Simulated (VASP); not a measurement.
# NaF (Fm-3m) in VASP: relaxation of cell and atoms with r2SCAN

Aim: the relaxation of cell and atoms of NaF with r2SCAN.

All numbers are computed with VASP 6.6.1; they aren't measurements. Logs are shortened: lines on timing, memory, paths and dates and some standing lists are left out, and cuts for length are marked.

### 1 The cell of the first run

The structure is cubic, space group Fm-3m (No. 225). Conventional cell: a = 4.594 Å, b = 4.594 Å, c = 4.594 Å, α = 90.00°, β = 90.00°, γ = 90.00°. Within 3.0 Å of Na (site symmetry m-3m) lie 6 F at 2.30 Å. Within 3.0 Å of F (site symmetry m-3m) lie 6 Na at 2.30 Å.

### 2 Relaxation of cell and atoms, r2SCAN

Contents of POSCAR:

```
NaF
1.0
    0.0000000000      2.2970684080      2.2970684080
    2.2970684080      0.0000000000      2.2970684080
    2.2970684080      2.2970684080      0.0000000000
Na F
1 1
Direct
    0.0000000000      0.0000000000      0.0000000000
    0.5000000000      0.5000000000      0.5000000000
```

Contents of INCAR.step1:

```
SYSTEM = NaF
PREC = Accurate
ENCUT = 1250
ISMEAR = 0
SIGMA = 0.01
LREAL = .FALSE.
LASPH = .TRUE.
NELM = 120
GGA = PE
ALGO = Normal
EDIFF = 1E-5
LWAVE = .TRUE.
LCHARG = .FALSE.
GGA_COMPAT = .FALSE.
IBRION = 2
ISIF = 3
EDIFFG = -0.005
NELMIN = 4
NSW = 100
```

Contents of INCAR.step2:

```
SYSTEM = NaF
PREC = Accurate
ENCUT = 1250
EDIFF = 1E-7
ISMEAR = 0
SIGMA = 0.01
LREAL = .FALSE.
LASPH = .TRUE.
NELM = 120
ALGO = Normal
ISIF = 3
LWAVE = .FALSE.
LCHARG = .FALSE.
METAGGA = R2SCAN
LMIXTAU = .TRUE.
IBRION = 2
NSW = 80
EDIFFG = -0.001
ISTART = 1
GGA_COMPAT = .FALSE.
NELMIN = 4
```

Contents of KPOINTS:

```
Automatic mesh
0
G
  8 8 8
  0 0 0
```

Potentials or basis: VASP PAW PBE potentials, release 64 (Na_sv, F).

Started as:

```sh
> cat potpaw_PBE.64/Na_sv/POTCAR potpaw_PBE.64/F/POTCAR > POTCAR
> cp INCAR.step1 INCAR
> mpirun -np 1 vasp_std > vasp.out
> cp INCAR.step2 INCAR
> mpirun -np 1 vasp_std > vasp.out
```

OUTCAR:

```text
SYSTEM = NaF
   PREC = Accurate
   ENCUT = 1250
   EDIFF = 1E-7
   ISMEAR = 0
   LREAL = .FALSE.
   LASPH = .TRUE.
   NELM = 120
   ISIF = 3
   METAGGA = R2SCAN
   IBRION = 2
   NSW = 80
   EDIFFG = -0.001
   ISTART = 1
   NELMIN = 4

 ion  position               nearest neighbor table
   1  0.000  0.000  0.000-
   2  0.500  0.500  0.500-

  LATTYP: Found a face centered cubic cell.
 ALAT       =     4.5941368160

  Lattice vectors:

 A1 = (   0.0000000000,   2.2970684080,   2.2970684080)
 A2 = (   2.2970684080,   0.0000000000,   2.2970684080)
 A3 = (   2.2970684080,   2.2970684080,   0.0000000000)

Analysis of symmetry for initial positions (statically):
=====================================================================
 Subroutine PRICEL returns:
 Original cell was already a primitive cell.

 Routine SETGRP: Setting up the symmetry group for a
 face centered cubic supercell.

 Subroutine GETGRP returns: Found 48 space group operations
 (whereof 48 operations were pure point group operations)
 out of a pool of 48 trial point group operations.

The static configuration has the point symmetry O_h .

Analysis of symmetry for dynamics (positions and initial velocities):
=====================================================================
 Subroutine PRICEL returns:
 Original cell was already a primitive cell.

 Routine SETGRP: Setting up the symmetry group for a
 face centered cubic supercell.

 Subroutine GETGRP returns: Found 48 space group operations
 (whereof 48 operations were pure point group operations)
 out of a pool of 48 trial point group operations.

The dynamic configuration has the point symmetry O_h .

 Subroutine INISYM returns: Found 48 space group operations
 (whereof 48 operations are pure point group operations),
 and found     1 'primitive' translations

----------------------------------------------------------------------------------------

                                     Primitive cell

  volume of cell :      24.2411

  direct lattice vectors                    reciprocal lattice vectors
     0.000000000  2.297068408  2.297068408    -0.217668746  0.217668746  0.217668746
     2.297068408  0.000000000  2.297068408     0.217668746 -0.217668746  0.217668746
     2.297068408  2.297068408  0.000000000     0.217668746  0.217668746 -0.217668746

  length of vectors
     3.248545296  3.248545296  3.248545296     0.377013327  0.377013327  0.377013327

  position of ions in fractional coordinates (direct lattice)
     0.000000000  0.000000000  0.000000000
     0.500000000  0.500000000  0.500000000

  ion indices of the primitive-cell ions
   primitive index   ion index
                 1           1
                 2           2

----------------------------------------------------------------------------------------

 KPOINTS: Automatic mesh

Automatic generation of k-mesh.
 Grid dimensions read from file:
 generate k-points for:    8    8    8

 Generating k-lattice:

  Cartesian coordinates                     Fractional coordinates (reciprocal lattice)
    -0.027208593  0.027208593  0.027208593     0.125000000  0.000000000  0.000000000
     0.027208593 -0.027208593  0.027208593     0.000000000  0.125000000  0.000000000
     0.027208593  0.027208593 -0.027208593     0.000000000  0.000000000  0.125000000

  Length of vectors
     0.047126666  0.047126666  0.047126666

  Shift w.r.t. Gamma in fractional coordinates (k-lattice)
     0.000000000  0.000000000  0.000000000

 Subroutine IBZKPT returns following result:
 ===========================================

 Found     29 irreducible k-points:

 Following reciprocal coordinates:
            Coordinates               Weight
  0.000000  0.000000  0.000000      1.000000
  0.125000  0.000000  0.000000      8.000000
  0.250000  0.000000  0.000000      8.000000
  0.375000  0.000000  0.000000      8.000000
  0.500000  0.000000  0.000000      4.000000
  0.125000  0.125000  0.000000      6.000000
[... 16 lines left out ...]
  0.500000  0.250000  0.125000     48.000000
 -0.375000  0.250000  0.125000     24.000000
 [... further k-points ...]
   k-points           NKPTS =     29   k-points in BZ     NKDIM =     29   number of bands    NBANDS=     12
   number of dos      NEDOS =    301   number of ions     NIONS =      2
   total plane-waves  NPLWV =  64000
   dimension x,y,z NGX =    40 NGY =   40 NGZ =   40
   dimension x,y,z NGXF=    80 NGYF=   80 NGZF=   80
   ions per type =               1   1
   NGX,Y,Z   is equivalent  to a cutoff of  20.47, 20.47, 20.47 a.u.
   NGXF,Y,Z  is equivalent  to a cutoff of  40.94, 40.94, 40.94 a.u.
 SYSTEM =  NaF
   PREC   = accura    normal or accurate (medium, high low for compatibility)
   ISTART =      1    job   : 0-new  1-cont  2-samecut
   ICHARG =      0    charge: 1-file 2-atom 10-const
   ISPIN  =      1    spin polarized calculation?
   LNONCOLLINEAR =      F non collinear calculations
   LSORBIT =      F    spin-orbit coupling
   LASPH  =      T    aspherical Exc in radial PAW
   ENCUT  = 1250.0 eV  91.87 Ry    9.59 a.u.   9.36  9.36  9.36*2*pi/ulx,y,z
   NELM   =    120;   NELMIN=  4; NELMDL=  0     # of ELM steps
   EDIFF  = 0.1E-06   stopping-criterion for ELM
   LREAL  =      F    real-space projection
   EDIFFG = -.1E-02   stopping-criterion for IOM
   NSW    =     80    number of steps for IOM
   IBRION =      2    ionic relax: 0-MD 1-quasi-New 2-CG
   NFREE  =      1    steps in history (QN), initial steepest desc. (CG)
   ISIF   =      3    stress and relaxation
   ISYM   =      2    0-nonsym 1-usesym 2-fastsym
   POTIM  = 0.5000    time-step for ionic-motion
   TEBEG  =    0.0;   TEEND  =   0.0 temperature during run
   PSTRESS=    0.0 pullay stress
   NELECT =      16.0000    total number of electrons
   NUPDOWN=      -1.0000    fix difference up-down
   EMIN   =  10.00;   EMAX   =-10.00  energy-range for DOS
   EFERMI =   0.00;   METHOD = LEGACY
   ISMEAR =     0;   SIGMA  =   0.01  broadening in eV -4-tet -1-fermi 0-gaus
   EFERMI_NEDOS =   21; number of points for ismear=-14 and -15
   IALGO  =     38    algorithm
   IMIX   =      4    mixing-type and parameters
     AMIX     =   0.40;   BMIX     =  1.00
     AMIX_MAG =   1.60;   BMIX_MAG =  1.00
  volume/ion in A,a.u.               =      12.12        81.79
  Fermi-wavevector in a.u.,A,eV,Ry     =   1.425381  2.693579 27.643098  2.031710
  Thomas-Fermi vector in A             =   2.545771
   LORBIT       =      0    0 simple, 1 ext, 2 COOP (PROOUT), +10 PAW based schemes
   METAGGA = R2SCAN    functional components
   LHFCALC =     F    Hartree Fock is set to
   AEXX    =    0.0000 exact exchange contribution
   IVDW    =     0    specifies the selected vdW correction
   LEPSILON=     F    determine dielectric tensor
   LRPA    =     F    only Hartree local field effects (RPA)
 conjugate gradient relaxation of ions
 non-spin polarized calculation
 Gauss-broadening in eV      SIGMA  =   0.01
  energy-cutoff  :     1250.00
  volume of cell :       24.24
 maximum number of plane-waves:      2468
 NGX is ok and might be reduce to    40

 number of electron      16.0000002 magnetization

 Free energy of the ion-electron system (eV)
  ---------------------------------------------------
  ext. energy  EPLUGINS =         0.00000000
  ---------------------------------------------------
  free energy    TOTEN  =       -12.56934728 eV

  energy without entropy =      -12.56934728  energy(sigma->0) =      -12.56934728

 E-fermi :  -2.1701     XC(G=0):  -9.6852

 val. band max:       -2.2142507905   @ k =   0.0000   0.0000   0.0000
 cond. band min:       5.0636786513   @ k =   0.0000   0.0000   0.0000
 fundamental gap:      7.2779294418
 Fermi energy:        -2.1700619954

 k-point     1 :       0.0000    0.0000    0.0000
  band No.  band energies     occupation
      1     -51.2320      2.00000
      2     -22.5456      2.00000
      3     -21.6069      2.00000
      4     -21.6069      2.00000
      5     -21.6069      2.00000
      6      -2.2143      2.00000
      7      -2.2143      2.00000
      8      -2.2143      2.00000
      9       5.0637      0.00000
     10      18.0610      0.00000
     11      18.0610      0.00000
     12      18.0610      0.00000

 k-point     2 :       0.1250    0.0000    0.0000
  band No.  band energies     occupation
      1     -51.2301      2.00000
      2     -22.6228      2.00000
      3     -21.6087      2.00000
      4     -21.6087      2.00000
      5     -21.5105      2.00000
      6      -2.5063      2.00000
      7      -2.2541      2.00000
      8      -2.2541      2.00000
      9       5.6175      0.00000
     10      16.1628      0.00000
     11      18.3240      0.00000
     12      18.3240      0.00000

 k-point     3 :       0.2500    0.0000    0.0000
  band No.  band energies     occupation
      1     -51.2253      2.00000
      2     -22.7684      2.00000
      3     -21.6128      2.00000
      4     -21.6128      2.00000
      5     -21.3175      2.00000
      6      -3.1126      2.00000
      7      -2.3490      2.00000
      8      -2.3490      2.00000
      9       6.9672      0.00000
     10      14.0311      0.00000
     11      18.9275      0.00000
     12      18.9275      0.00000

 k-point     4 :       0.3750    0.0000    0.0000
  band No.  band energies     occupation
      1     -51.2205      2.00000
      2     -22.8826      2.00000
      3     -21.6170      2.00000
      4     -21.6170      2.00000
      5     -21.1551      2.00000
      6      -3.6285      2.00000
      7      -2.4422      2.00000
      8      -2.4422      2.00000
      9       8.5605      0.00000
     10      12.3855      0.00000
     11      19.3632      0.00000
     12      19.3632      0.00000

 k-point     5 :       0.5000    0.0000    0.0000
  band No.  band energies     occupation
      1     -51.2186      2.00000
      2     -22.9241      2.00000
      3     -21.6187      2.00000
      4     -21.6187      2.00000
      5     -21.0934      2.00000
      6      -3.8239      2.00000
      7      -2.4804      2.00000
      8      -2.4804      2.00000
      9       9.5654      0.00000
     10      11.4578      0.00000
     11      19.4509      0.00000
     12      19.4509      0.00000
[... 228 lines left out ...]
      1     -51.2145      2.00000
      2     -22.2989      2.00000
      3     -21.7517      2.00000
      4     -21.6619      2.00000
      5     -21.6619      2.00000
      6      -3.5210      2.00000
      7      -2.6313      2.00000
      8      -2.6313      2.00000
      9      11.9834      0.00000
     10      12.0611      0.00000
     11      12.8820      0.00000
     12      19.2068      0.00000

 k-point    22 :       0.3750    0.2500    0.1250
  band No.  band energies     occupation
      1     -51.2218      2.00000
      2     -22.7359      2.00000
      3     -21.6446      2.00000
      4     -21.6212      2.00000
      5     -21.3112      2.00000
      6      -3.2562      2.00000
      7      -2.5437      2.00000
      8      -2.4353      2.00000
      9       8.0281      0.00000
     10      13.3810      0.00000
     11      17.6539      0.00000
     12      19.3430      0.00000

 k-point    23 :       0.5000    0.2500    0.1250
  band No.  band energies     occupation
      1     -51.2181      2.00000
      2     -22.7555      2.00000
      3     -21.6598      2.00000
      4     -21.6314      2.00000
      5     -21.2541      2.00000
      6      -3.4677      2.00000
      7      -2.7288      2.00000
      8      -2.5245      2.00000
      9       9.5301      0.00000
     10      12.4313      0.00000
     11      16.7642      0.00000
     12      18.6253      0.00000

 k-point    24 :      -0.3750    0.2500    0.1250
  band No.  band energies     occupation
      1     -51.2165      2.00000
      2     -22.7625      2.00000
      3     -21.6627      2.00000
      4     -21.6392      2.00000
      5     -21.2313      2.00000
      6      -3.5433      2.00000
      7      -2.8086      2.00000
      8      -2.5639      2.00000
      9      10.6035      0.00000
     10      11.6672      0.00000
     11      16.4488      0.00000
     12      18.3029      0.00000

 [... further k-points ...]
[... 5 lines left out ...]
  --------------------------------------------------------------------------------------
  -------------------------------------------------------------------------------------
  Total       -0.0010101     -0.0010101     -0.0010101      0.0000000      0.0000000     -0.0000000
  in kB       -0.0667597     -0.0667597     -0.0667597      0.0000000      0.0000000     -0.0000000
  external PRESSURE =      -0.0667597 kB  Pullay stress =       0.0000000 kB

 VOLUME and BASIS-vectors are now :
 -----------------------------------------------------------------------------
  energy-cutoff  :     1250.00
  volume of cell :       24.24
      direct lattice vectors                 reciprocal lattice vectors
     0.000000000  2.297068408  2.297068408    -0.217668746  0.217668746  0.217668746
     2.297068408  0.000000000  2.297068408     0.217668746 -0.217668746  0.217668746
     2.297068408  2.297068408  0.000000000     0.217668746  0.217668746 -0.217668746

 POSITION                                       TOTAL-FORCE (eV/Angst)
 -----------------------------------------------------------------------------------
      0.00000      0.00000      0.00000         0.000000      0.000000      0.000000
      2.29707      2.29707      2.29707        -0.000000     -0.000000     -0.000000
 -----------------------------------------------------------------------------------
    total drift:                                0.000000     -0.000000      0.000000

  FREE ENERGIE OF THE ION-ELECTRON SYSTEM (eV)
  ---------------------------------------------------
  free  energy   TOTEN  =       -12.5693472782 eV

  energy  without entropy=      -12.5693472782  energy(sigma->0) =      -12.56934728

 reached required accuracy - stopping structural energy minimisation
```

Wall time 3.5 min (1 thread of Intel Xeon Platinum 8259CL at 2.50GHz (Skylake/Cascade Lake), shared host); peak memory 0.26 GiB.

Results:

```yaml
Free_energy: -12.5693 eV
Pressure_after_relaxing: 0.0 GPa
Band_gap_on_the_k_mesh: 7.28 eV
```

Final structure:
```yaml
crystal:
  lattice:
    - [0.00000, 2.29707, 2.29707]
    - [2.29707, 0.00000, 2.29707]
    - [2.29707, 2.29707, 0.00000]
  atoms:
    - { symbol: Na, position: [0.00000, 0.00000, 0.00000] }
    - { symbol: F, position: [0.50000, 0.50000, 0.50000] }
```

Caveat: the relaxation stopped at its first step, so nothing moved; the PAW data sets were made with another functional, which shifts forces and pressure a little.
